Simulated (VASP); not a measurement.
# SnGe7 (Amm2) in VASP: a series of runs

The runs below take SnGe7 through relaxation of cell and atoms, with PBEsol.

All numbers are computed with VASP 6.6.1; they aren't measurements. Logs are shortened: lines on timing, memory, paths and dates and some standing lists are left out, and cuts for length are marked.

## (1) The cell of the first run

The structure is orthorhombic, space group Amm2 (No. 38). Conventional cell: a = 4.072 Å, b = 8.144 Å, c = 11.518 Å, α = 90.00°, β = 90.00°, γ = 90.00°. Within 3.3 Å of Sn (site symmetry mm2) lie 4 Ge at 2.49 Å. Within 3.3 Å of Ge (site symmetry m) lie 4 Ge at 2.49 Å. Ge (site symmetry mm2) has 4 Ge at 2.49 Å within 3.3 Å. Within 3.3 Å of Ge (site symmetry mm2) lie 2 Sn at 2.49 Å and 2 Ge at 2.49 Å. Within 3.3 Å of Ge (site symmetry m) lie 1 Sn at 2.49 Å and 3 Ge at 2.49 Å. Within 3.3 Å of Ge (site symmetry mm2) lie 4 Ge at 2.49 Å.

## (2) Relaxation of cell and atoms, PBEsol

File INCAR:

```
SYSTEM = SnGe7
PREC     = Accurate       ! precision mode
ENCUT    = 600            ! plane-wave cutoff, eV
EDIFF    = 1E-6           ! SCF threshold, eV
ISMEAR   = 0              ! smearing method
SIGMA    = 0.03           ! smearing width, eV
LREAL    = .False.        ! projectors in reciprocal space
LASPH    = .True.         ! aspherical terms in the spheres
NELM     = 80             ! most SCF steps
ALGO     = Normal         ! electronic algorithm
ISIF     = 3              ! what is computed and relaxed
LWAVE    = .False.        ! write WAVECAR
LCHARG   = .False.        ! write CHGCAR
GGA      = PS             ! functional
IBRION   = 2              ! ionic algorithm
NSW      = 90             ! ionic steps
EDIFFG   = -0.01          ! ionic threshold
KPAR     = 4
```

File KPOINTS:

```
Automatic mesh
0
Gamma
  6 6 6
  0 0 0
```

File POSCAR:

```
SnGe7
1.0
    0.0000000000      5.7589282000     -5.7589282000
    5.7589282000      5.7589282000      0.0000000000
    5.7589282000      0.0000000000     -5.7589282000
Sn Ge
2 14
Direct
    0.5000000000      0.0000000000      0.5000000000
    0.5000000000      0.5000000000      0.5000000000
    0.0000000000      0.0000000000      0.5000000000
    0.0000000000      0.5000000000      0.5000000000
    0.5000000000      0.0000000000      0.0000000000
    0.5000000000      0.5000000000      0.0000000000
    0.0000000000      0.0000000000      0.0000000000
    0.0000000000      0.5000000000      0.0000000000
    0.3750000000      0.3750000000      0.3750000000
    0.3750000000      0.8750000000      0.3750000000
    0.8750000000      0.3750000000      0.3750000000
    0.8750000000      0.8750000000      0.3750000000
    0.3750000000      0.3750000000      0.8750000000
    0.3750000000      0.8750000000      0.8750000000
    0.8750000000      0.3750000000      0.8750000000
    0.8750000000      0.8750000000      0.8750000000
```

Potentials or basis: VASP PAW PBE potentials, release 64 (Sn_d, Ge_d).

Started as:

```console
cat potpaw_PBE.64/Sn_d/POTCAR potpaw_PBE.64/Ge_d/POTCAR > POTCAR
mpirun -np 4 vasp_std > vasp.out
```

OUTCAR:

```text
SYSTEM = SnGe7
   PREC = Accurate
   ENCUT = 600
   EDIFF = 1E-6
   ISMEAR = 0
   LREAL = .False.
   LASPH = .True.
   NELM = 80
   ISIF = 3
   GGA = PS
   IBRION = 2
   NSW = 90
   EDIFFG = -0.01

 ion  position               nearest neighbor table
   1  0.500  0.000  0.500-   9 2.49  10 2.49  12 2.49  14 2.49
   2  0.500  0.500  0.500-   9 2.49  10 2.49  11 2.49  13 2.49
   3  0.000  0.000  0.500-  10 2.49  11 2.49  12 2.49  16 2.49
   4  0.000  0.500  0.500-   9 2.49  11 2.49  12 2.49  15 2.49
   5  0.500  0.000  0.000-  10 2.49  13 2.49  14 2.49  16 2.49
   6  0.500  0.500  0.000-   9 2.49  13 2.49  14 2.49  15 2.49
[... 8 lines left out ...]
  15  0.875  0.375  0.875-   4 2.49   6 2.49   7 2.49   8 2.49
  16  0.875  0.875  0.875-   3 2.49   5 2.49   7 2.49   8 2.49

  LATTYP: Found a face centered cubic cell.
 ALAT       =    11.5178564000

  Lattice vectors:

 A1 = (   0.0000000000,   5.7589282000,  -5.7589282000)
 A2 = (   5.7589282000,   5.7589282000,   0.0000000000)
 A3 = (   5.7589282000,   0.0000000000,  -5.7589282000)

Analysis of symmetry for initial positions (statically):
=====================================================================
 Subroutine PRICEL returns following result:

  LATTYP: Found a base centered orthorhombic cell.
 ALAT       =     8.1443543652
 B/A-ratio  =     1.4142135624
 C/A-ratio  =     0.5000000000

  Lattice vectors:

 A1 = (   2.8794641000,  -2.8794641000,   5.7589282000)
 A2 = (   2.8794641000,  -2.8794641000,  -5.7589282000)
 A3 = (   2.8794641000,   2.8794641000,   0.0000000000)

   2 primitive cells build up your supercell.

 Routine SETGRP: Setting up the symmetry group for a
 face centered cubic supercell.

 Subroutine GETGRP returns: Found  4 space group operations
 (whereof  4 operations were pure point group operations)
 out of a pool of 48 trial point group operations.

The static configuration has the point symmetry C_2v.

Analysis of symmetry for dynamics (positions and initial velocities):
=====================================================================
 Subroutine PRICEL returns following result:

  LATTYP: Found a base centered orthorhombic cell.
 ALAT       =     8.1443543652
 B/A-ratio  =     1.4142135624
 C/A-ratio  =     0.5000000000

  Lattice vectors:

 A1 = (   2.8794641000,  -2.8794641000,   5.7589282000)
 A2 = (   2.8794641000,  -2.8794641000,  -5.7589282000)
 A3 = (   2.8794641000,   2.8794641000,   0.0000000000)

   2 primitive cells build up your supercell.

 Routine SETGRP: Setting up the symmetry group for a
 face centered cubic supercell.

 Subroutine GETGRP returns: Found  4 space group operations
 (whereof  4 operations were pure point group operations)
 out of a pool of 48 trial point group operations.

The dynamic configuration has the point symmetry C_2v.

 Subroutine INISYM returns: Found  4 space group operations
 (whereof  4 operations are pure point group operations),
 and found     2 'primitive' translations

----------------------------------------------------------------------------------------

                                     Primitive cell

  volume of cell :     190.9963

  direct lattice vectors                    reciprocal lattice vectors
     2.879464100 -2.879464100  5.758928200     0.086821711 -0.086821711  0.086821711
     2.879464100 -2.879464100 -5.758928200     0.086821711 -0.086821711 -0.086821711
     2.879464100  2.879464100  0.000000000     0.173643422  0.173643422  0.000000000

  length of vectors
     7.053217778  7.053217778  4.072177183     0.150379615  0.150379615  0.245568882

  position of ions in fractional coordinates (direct lattice)
     0.500000000  0.500000000  0.000000000
     0.000000000  0.500000000  0.500000000
     0.500000000  0.000000000  0.500000000
[... 24 lines left out ...]

 Generating k-lattice:

  Cartesian coordinates                     Fractional coordinates (reciprocal lattice)
    -0.014470285  0.014470285 -0.014470285     0.166666667  0.000000000  0.000000000
     0.014470285  0.014470285  0.014470285     0.000000000  0.166666667  0.000000000
     0.014470285 -0.014470285 -0.014470285     0.000000000  0.000000000  0.166666667

  Length of vectors
     0.025063269  0.025063269  0.025063269

  Shift w.r.t. Gamma in fractional coordinates (k-lattice)
     0.000000000  0.000000000  0.000000000

 Subroutine IBZKPT returns following result:
 ===========================================

 Found     46 irreducible k-points:

 Following reciprocal coordinates:
            Coordinates               Weight
  0.000000  0.000000  0.000000      1.000000
  0.166667  0.000000  0.000000      4.000000
  0.000000  0.166667  0.000000      4.000000
  0.333333  0.000000  0.000000      4.000000
  0.000000  0.333333  0.000000      4.000000
  0.500000  0.000000  0.000000      2.000000
[... 16 lines left out ...]
  0.166667  0.000000 -0.166667      2.000000
 -0.166667 -0.333333 -0.166667      2.000000
 [... further k-points ...]
   k-points           NKPTS =     46   k-points in BZ     NKDIM =     46   number of bands    NBANDS=    134
   number of dos      NEDOS =    301   number of ions     NIONS =     16
   total plane-waves  NPLWV = 343000
   dimension x,y,z NGX =    70 NGY =   70 NGZ =   70
   dimension x,y,z NGXF=   140 NGYF=  140 NGZF=  140
   ions per type =               2  14
   NGX,Y,Z   is equivalent  to a cutoff of  14.29, 14.29, 14.29 a.u.
   NGXF,Y,Z  is equivalent  to a cutoff of  28.58, 28.58, 28.58 a.u.
 SYSTEM =  SnGe7
   PREC   = accura    normal or accurate (medium, high low for compatibility)
   ISTART =      0    job   : 0-new  1-cont  2-samecut
   ICHARG =      2    charge: 1-file 2-atom 10-const
   ISPIN  =      1    spin polarized calculation?
   LNONCOLLINEAR =      F non collinear calculations
   LSORBIT =      F    spin-orbit coupling
   LASPH  =      T    aspherical Exc in radial PAW
   ENCUT  =  600.0 eV  44.10 Ry    6.64 a.u.  16.27 16.27 16.27*2*pi/ulx,y,z
   NELM   =     80;   NELMIN=  2; NELMDL= -5     # of ELM steps
   EDIFF  = 0.1E-05   stopping-criterion for ELM
   LREAL  =      F    real-space projection
   EDIFFG = -.1E-01   stopping-criterion for IOM
   NSW    =     90    number of steps for IOM
   IBRION =      2    ionic relax: 0-MD 1-quasi-New 2-CG
   NFREE  =      1    steps in history (QN), initial steepest desc. (CG)
   ISIF   =      3    stress and relaxation
   ISYM   =      2    0-nonsym 1-usesym 2-fastsym
   POTIM  = 0.5000    time-step for ionic-motion
   TEBEG  =    0.0;   TEEND  =   0.0 temperature during run
   PSTRESS=    0.0 pullay stress
   NELECT =     224.0000    total number of electrons
   NUPDOWN=      -1.0000    fix difference up-down
   EMIN   =  10.00;   EMAX   =-10.00  energy-range for DOS
   EFERMI =   0.00;   METHOD = LEGACY
   ISMEAR =     0;   SIGMA  =   0.03  broadening in eV -4-tet -1-fermi 0-gaus
   EFERMI_NEDOS =   21; number of points for ismear=-14 and -15
   IALGO  =     38    algorithm
   IMIX   =      4    mixing-type and parameters
     AMIX     =   0.40;   BMIX     =  1.00
     AMIX_MAG =   1.60;   BMIX_MAG =  1.00
  volume/ion in A,a.u.               =      23.87       161.11
  Fermi-wavevector in a.u.,A,eV,Ry     =   1.370269  2.589433 25.546805  1.877637
  Thomas-Fermi vector in A             =   2.496070
   LORBIT       =      0    0 simple, 1 ext, 2 COOP (PROOUT), +10 PAW based schemes
   GGA     = PS    functional components
   LHFCALC =     F    Hartree Fock is set to
   AEXX    =    0.0000 exact exchange contribution
   IVDW    =     0    specifies the selected vdW correction
   LEPSILON=     F    determine dielectric tensor
   LRPA    =     F    only Hartree local field effects (RPA)
 conjugate gradient relaxation of ions
 non-spin polarized calculation
 Gauss-broadening in eV      SIGMA  =   0.03
  energy-cutoff  :      600.00
  volume of cell :      381.99
 maximum number of plane-waves:     12778
 NGX is ok and might be reduce to    70
   NGX = 33   NGY = 33   NGZ = 33

--------------------------------------- Ionic step        1  -------------------------------------------

 number of electron     224.0000038 magnetization

 Free energy of the ion-electron system (eV)
  ---------------------------------------------------
  ext. energy  EPLUGINS =         0.00000000
  ---------------------------------------------------
  free energy    TOTEN  =       -76.62100296 eV

  energy without entropy =      -76.62100200  energy(sigma->0) =      -76.62100248

------------------------ aborting loop because EDIFF is reached ----------------------------------------

  FORCE on cell =-STRESS in cart. coord.  units (eV):
  Direction    XX          YY          ZZ          XY          YZ          ZX
  --------------------------------------------------------------------------------------
  -------------------------------------------------------------------------------------
  Total        3.9633583      3.9633583      3.8214325      0.0533071      0.0000000      0.0000000
  in kB       16.6233644     16.6233644     16.0280904      0.2235840      0.0000000      0.0000000
  external PRESSURE =      16.4249397 kB  Pullay stress =       0.0000000 kB
[... 131 lines left out ...]
  FREE ENERGIE OF THE ION-ELECTRON SYSTEM (eV)
  ---------------------------------------------------
  free  energy   TOTEN  =       -76.9981940075 eV

  energy  without entropy=      -76.9970724423  energy(sigma->0) =      -76.99763322

[... ionic steps 4 to 7 ...]

--------------------------------------- Ionic step        8  -------------------------------------------

 number of electron     223.9999952 magnetization

------------------------ aborting loop because EDIFF is reached ----------------------------------------
[... 95 lines left out ...]
--------------------------------------- Ionic step       10  -------------------------------------------

 number of electron     223.9999949 magnetization

 Free energy of the ion-electron system (eV)
  ---------------------------------------------------
  ext. energy  EPLUGINS =         0.00000000
  ---------------------------------------------------
  free energy    TOTEN  =       -77.04936287 eV

  energy without entropy =      -77.04836439  energy(sigma->0) =      -77.04886363

 E-fermi :   4.8622     XC(G=0):  -9.9168

 val. band max:        4.8618999004   @ k =   0.1667   0.0000  -0.1667
 cond. band min:       4.8710499888   @ k =   0.1667   0.0000   0.0000
 fundamental gap:      0.0091500885
 Fermi energy:         4.8621781977

 k-point     1 :       0.0000    0.0000    0.0000
  band No.  band energies     occupation
      1     -19.9755      2.00000
      2     -19.9717      2.00000
      3     -19.9634      2.00000
      4     -19.9584      2.00000
      5     -19.9532      2.00000
      6     -19.9501      2.00000
[... 3037 lines left out ...]
    123       7.2715      0.00000
    124       7.6230      0.00000

 [... further k-points ...]

 [bands above 124 left out]

------------------------ aborting loop because EDIFF is reached ----------------------------------------

  FORCE on cell =-STRESS in cart. coord.  units (eV):
  Direction    XX          YY          ZZ          XY          YZ          ZX
  --------------------------------------------------------------------------------------
  -------------------------------------------------------------------------------------
  Total        0.0673136      0.0673136      0.0739108     -0.0546981      0.0000000      0.0000000
  in kB        0.2776655      0.2776655      0.3048786     -0.2256271      0.0000000      0.0000000
  external PRESSURE =       0.2867366 kB  Pullay stress =       0.0000000 kB
[... 31 lines left out ...]
  FREE ENERGIE OF THE ION-ELECTRON SYSTEM (eV)
  ---------------------------------------------------
  free  energy   TOTEN  =       -77.0493628659 eV

  energy  without entropy=      -77.0483643923  energy(sigma->0) =      -77.04886363

 reached required accuracy - stopping structural energy minimisation
```

Wall time 2.5 h (4 MPI ranks of Intel Xeon Platinum 8488C (Sapphire Rapids), shared host); peak memory 2.2 GiB.

What came out:

- Free energy: -77.0494 eV
- Relaxed volume: 24.28 Å³/atom
- Relaxed cell: a = 8.192 Å, b = 8.179 Å, c = 8.192 Å, α = 60.05°, β = 59.99°, γ = 60.05°
- Space group after relaxing (to 0.1 Å): Amm2 (No. 38)
- Energy gained by relaxing: 26.8 meV/atom
- Ionic steps: 10
- Pressure after relaxing: 0.0 GPa
- Largest force after relaxing: 0.009 eV/Å
- Band gap on the k mesh: 0.01 eV

Forces in eV/Å, atoms in the order of the input:
```
Sn   0.000  0.000  0.009
Sn   0.000  0.000  0.009
Ge   0.001 -0.001 -0.008
Ge   0.001 -0.001 -0.008
Ge  -0.001  0.001 -0.008
Ge  -0.001  0.001 -0.008
Ge   0.000  0.000 -0.005
Ge   0.000  0.000 -0.005
Ge   0.000  0.000  0.002
Ge   0.000  0.000  0.002
Ge   0.000  0.000  0.005
Ge   0.000  0.000  0.005
Ge   0.000  0.000  0.005
Ge   0.000  0.000  0.005
Ge   0.000  0.000  0.001
Ge   0.000  0.000  0.001
```

The path:
```csv
step,energy change (eV),largest force (eV/Å),pressure (GPa),volume (Å³)
1,0.0000,1.5541,1.64,381.99
2,-0.3752,0.4296,-1.02,395.68
3,-0.3772,0.3497,-1.17,396.80
4,-0.4268,0.0586,0.02,388.13
5,-0.4269,0.0574,0.06,388.24
6,-0.4269,0.0551,0.03,388.49
7,-0.4280,0.0374,0.01,388.54
8,-0.4280,0.0336,-0.02,388.56
9,-0.4284,0.0119,0.00,388.41
10,-0.4284,0.0094,0.03,388.41
```

Final structure:
```
CELL_PARAMETERS angstrom
-0.00414 5.78747 -5.79808
5.78333 5.78333 0.00000
5.78747 -0.00414 -5.79808
ATOMIC_POSITIONS crystal
Sn 0.50044 0.99956 0.50044
Sn 0.50044 0.49956 0.50044
Ge 0.00028 0.00012 0.49949
Ge 0.00028 0.50012 0.49949
Ge 0.49949 0.00012 0.00028
Ge 0.49949 0.50012 0.00028
Ge 0.00045 0.99955 0.00045
Ge 0.00045 0.49955 0.00045
Ge 0.36546 0.38454 0.36546
Ge 0.36546 0.88454 0.36546
Ge 0.88843 0.37076 0.37006
Ge 0.88843 0.87076 0.37006
Ge 0.37006 0.37076 0.88843
Ge 0.37006 0.87076 0.88843
Ge 0.87539 0.37461 0.87539
Ge 0.87539 0.87461 0.87539
```

Caveat: the PAW data sets were made with another functional, which shifts forces and pressure a little; spin-orbit coupling is left out, which moves the levels of the heavy elements. A k mesh can miss the band edges.

## (3) Relaxation of cell and atoms, PBEsol

This run uses another cell than the first one, of 24.28 Å³/atom.

INCAR: that of step 2 with these lines changed.

```diff
@@ -3,3 +3,3 @@
 ENCUT    = 600            ! plane-wave cutoff, eV
-EDIFF    = 1E-6           ! SCF threshold, eV
+EDIFF    = 1E-7           ! SCF threshold, eV
 ISMEAR   = 0              ! smearing method
@@ -16,3 +16,3 @@
 NSW      = 90             ! ionic steps
-EDIFFG   = -0.01          ! ionic threshold
+EDIFFG   = -0.005         ! ionic threshold
 KPAR     = 4
```

KPOINTS is that of step 2.

File POSCAR:

```
SnGe7                                   
1.0
   -0.0041363465      5.7874699218     -5.7980780755
    5.7833335753      5.7833335753      0.0000000000
    5.7874699218     -0.0041363465     -5.7980780755
  Sn              Ge            
     2    14
Direct
     0.5004384032823777    0.9995615967176222    0.5004384032823777
     0.5004384032823777    0.4995615967176222    0.5004384032823777
     0.0002805081710240    0.0001169616422307    0.4994855685445145
     0.0002805081710240    0.5001169616422309    0.4994855685445145
     0.4994855685445145    0.0001169616422307    0.0002805081710240
     0.4994855685445145    0.5001169616422309    0.0002805081710240
     0.0004543416236627    0.9995456583763374    0.0004543416236627
     0.0004543416236627    0.4995456583763373    0.0004543416236627
     0.3654604167511456    0.3845395832488544    0.3654604167511456
     0.3654604167511456    0.8845395832488545    0.3654604167511456
     0.8884320608203163    0.3707559497828594    0.3700560396139646
     0.8884320608203163    0.8707559497828593    0.3700560396139646
     0.3700560396139646    0.3707559497828594    0.8884320608203163
     0.3700560396139646    0.8707559497828593    0.8884320608203163
     0.8753926611929943    0.3746073388070058    0.8753926611929943
     0.8753926611929943    0.8746073388070057    0.8753926611929943
```

Potentials or basis: VASP PAW PBE potentials, release 64 (Sn_d, Ge_d).

Started as:

```console
cat potpaw_PBE.64/Sn_d/POTCAR potpaw_PBE.64/Ge_d/POTCAR > POTCAR
mpirun -np 4 vasp_std > vasp.out
```

It took 1.7 h on 4 MPI ranks of Intel Xeon Platinum 8488C (Sapphire Rapids), shared host; peak memory 2.1 GiB.

Results (log left out):

* Free energy: -77.0502 eV
* Relaxed volume: 24.28 Å³/atom
* Relaxed cell: a = 8.194 Å, b = 8.175 Å, c = 8.194 Å, α = 60.07°, β = 60.00°, γ = 60.07°
* Space group after relaxing (to 0.1 Å): Amm2 (No. 38)
* Energy gained by relaxing: 0.0 meV/atom
* Ionic steps: 8
* Pressure after relaxing: 0.0 GPa
* Largest force after relaxing: 0.003 eV/Å

Forces on the atoms (eV/Å):
```
Sn   0.000  0.000 -0.001
Sn   0.000  0.000 -0.001
Ge   0.002 -0.002  0.002
Ge   0.002 -0.002  0.002
Ge  -0.002  0.002  0.002
Ge  -0.002  0.002  0.002
Ge   0.000  0.000 -0.002
Ge   0.000  0.000 -0.002
Ge   0.000  0.000  0.003
Ge   0.000  0.000  0.003
Ge   0.001 -0.001 -0.001
Ge   0.001 -0.001 -0.001
Ge  -0.001  0.001 -0.001
Ge  -0.001  0.001 -0.001
Ge   0.000  0.000 -0.003
Ge   0.000  0.000 -0.003
```

Final structure:
```
Sn Ge
1.0
    -0.00633    5.78713   -5.80037
     5.78080    5.78080    0.00000
     5.78713   -0.00633   -5.80037
Sn Ge
2 14
Direct
  0.50037 0.99963 0.50037
  0.50037 0.49963 0.50037
  0.00035 0.00002 0.49960
  0.00035 0.50002 0.49960
  0.49960 0.00002 0.00035
  0.49960 0.50002 0.00035
  0.00054 0.99946 0.00054
  0.00054 0.49946 0.00054
  0.36538 0.38462 0.36538
  0.36538 0.88462 0.36538
  0.88833 0.37082 0.37004
  0.88833 0.87082 0.37004
  0.37004 0.37082 0.88833
  0.37004 0.87082 0.88833
  0.87539 0.37461 0.87539
  0.87539 0.87461 0.87539
```

Levels at points of the mesh, in eV from the Fermi level:
| k point | band 109 | band 110 | band 111 | band 112 | band 113 | band 114 | band 115 | band 116 |
| --- | --- | --- | --- | --- | --- | --- | --- | --- |
| (0.00, 0.00, 0.00) | -1.08 | -0.62 | -0.19 | -0.14 | 0.06 | 0.07 | 0.15 | 0.17 |
| (0.50, 0.00, 0.00) | -1.01 | -0.99 | -0.63 | -0.49 | 0.17 | 0.74 | 1.12 | 1.15 |
| (0.00, 0.50, 0.00) | -0.78 | -0.78 | -0.77 | -0.77 | 0.42 | 0.42 | 1.26 | 1.26 |
| (0.50, 0.50, 0.00) | -1.42 | -1.42 | -1.28 | -1.28 | 0.93 | 0.93 | 1.74 | 1.74 |
| (0.50, 0.00, 0.50) | -1.61 | -1.59 | -1.21 | -1.02 | 0.89 | 0.98 | 1.55 | 1.58 |

Caveat: the PAW data sets were made with another functional, which shifts forces and pressure a little; spin-orbit coupling is left out, which moves the levels of the heavy elements.
